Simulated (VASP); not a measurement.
Crystal: BaGa2H2.

```
Ba Ga H
1.0
     4.52860    0.00000    0.00000
    -2.26430    3.92188    0.00000
     0.00000    0.00000    4.89910
Ba Ga H
1 2 2
Direct
  0.00000 0.00000 0.00000
  0.33333 0.66667 0.46800
  0.66667 0.33333 0.53200
  0.33333 0.66667 0.12320
  0.66667 0.33333 0.87680
```

* Program: VASP 6.6.1
* Task: relaxation of cell and atoms
* Functional: LDA
* Potentials or basis: VASP PAW LDA potentials, release 64 (Ba_sv, Ga_d, H)
* Cutoff: 600 eV
* k mesh: 5 × 5 × 4
* Occupations: fermi-dirac, width 0.1 eV
* Spin: no spin polarisation

At the start: pressure -3.1 GPa; volume 17.40 Å³/atom.

Task: How do energy, volume and symmetry change on relaxing?

Result: Over 19 steps the energy falls by 11.7 meV/atom and the volume is 16.25 Å³/atom (-6.6 %); space group P-3m1 (No. 164, to 0.1 Å) before and after.

Step by step:
```
step  energy change (eV)  largest force (eV/Å)  pressure (GPa)  volume (Å³)
   1              0.0000                0.0395           -3.15        87.01
   2             -0.0518                0.1313           -0.62        82.78
   3             -0.0536                0.1566            0.05        81.95
   4             -0.0535                0.1541           -0.13        82.05
   5             -0.0561                0.0334           -0.10        81.83
   6             -0.0562                0.0156           -0.08        81.79
   7             -0.0570                0.0239           -0.05        81.64
   8             -0.0576                0.0340            0.03        81.46
   9             -0.0575                0.0552            0.19        81.12
  10             -0.0577                0.0436            0.07        81.31
  11             -0.0581                0.0294           -0.02        81.38
  12             -0.0582                0.0427           -0.15        81.48
  13             -0.0584                0.0280           -0.03        81.40
  14             -0.0585                0.0214           -0.05        81.37
  15             -0.0586                0.0092            0.01        81.30
  16             -0.0586                0.0052           -0.02        81.28
  17             -0.0586                0.0047            0.03        81.24
  18             -0.0586                0.0041           -0.05        81.26
  19             -0.0586                0.0043           -0.01        81.25
```

Final structure:
```
Ba Ga H
1.0
     4.44525    0.00000    0.00000
    -2.22262    3.84970    0.00000
     0.00000    0.00000    4.74797
Ba Ga H
1 2 2
Cartesian
  2.2226 3.8497 0.0000
  0.0000 2.5665 2.2302
  2.2226 1.2832 2.5178
  0.0000 2.5665 0.5548
  2.2226 1.2832 4.1932
```

Run time: the LDA cell relaxation behind this (5 atoms in its input) took 3 min on one MPI rank of Intel Xeon 8481C. The command was `mpirun -np 1 vasp_std > vasp.out`. The host was shared, so the time is rough.
